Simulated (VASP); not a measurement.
Wanted: the native input for a VASP 6.6.1 run.

| Item | Value |
| --- | --- |
| Task | single point |
| Functional | PBE |
| Potentials or basis | VASP PAW PBE potentials, release 64 (Ti_sv, O) |
| Cutoff | 520 eV |
| k mesh | 14 × 14 × 14 |
| Occupations | gaussian, width 0.1 eV |
| Spin | collinear spin |
| Starting moments | [-0.59, -0.18, -0.18, 0.0] μB |
| Dipole correction | no |
| Further INCAR settings | ALGO = Normal; EDIFF = 1e-06; NBANDS = 33 |

The structure of Ti3O lies in POSCAR:

```
Ti3O
1.0
    0.0000000000      3.0592431074      3.0592431074
    3.0592431074      0.0000000000      3.0592431074
    3.0592431074      3.0592431074      0.0000000000
Ti O
3 1
Direct
    0.5000000000      0.5000000000      0.5000000000
    0.7500000000      0.7500000000      0.7500000000
    0.2500000000      0.2500000000      0.2500000000
    0.0000000000      0.0000000000      0.0000000000
```

The input as run:

INCAR

```
PREC     = Accurate       # precision mode
ENCUT    = 520            # plane-wave cutoff, eV
EDIFF    = 1E-6           # SCF threshold, eV
ISMEAR   = 0              # smearing method
SIGMA    = 0.1            # smearing width, eV
LREAL    = F              # projectors in reciprocal space
LASPH    = T              # aspherical terms in the spheres
NELM     = 150            # most SCF steps
ALGO     = Normal         # electronic algorithm
ISIF     = 2              # what is computed and relaxed
LWAVE    = F              # write WAVECAR
LCHARG   = T              # write CHGCAR
ISPIN    = 2              # spin polarisation
MAGMOM   = -0.59 -0.18 -0.18 0 # initial moments
LORBIT   = 11             # projections on sites
LMAXMIX  = 4              # l up to which the mixer works
GGA      = PE             # functional
LELF     = T              # ELF
LVHAR    = T            
NBANDS   = 33             # bands
```

KPOINTS

```
Automatic mesh
0
Gamma
  14 14 14
```

Potentials or basis: VASP PAW PBE potentials, release 64 (Ti_sv, O).

Launch:

```bash
$ cat potpaw_PBE.64/Ti_sv/POTCAR potpaw_PBE.64/O/POTCAR > POTCAR
$ mpirun -np 1 vasp_std > vasp.out
```

Results of the run:

- Pressure: -0.3 GPa
- Net moment: -1.14 μB per cell
- Site moments: Ti -0.56, -0.17 (each value once); O -0.01 μB
- Valence electrons inside the program's atomic spheres: Ti 10.60, 10.30 (each value once); O 4.76

It took 3.6 min on 1 thread of AMD EPYC 9R45 96-Core Processor (Zen 5), on a shared host, peak memory 0.37 GiB.
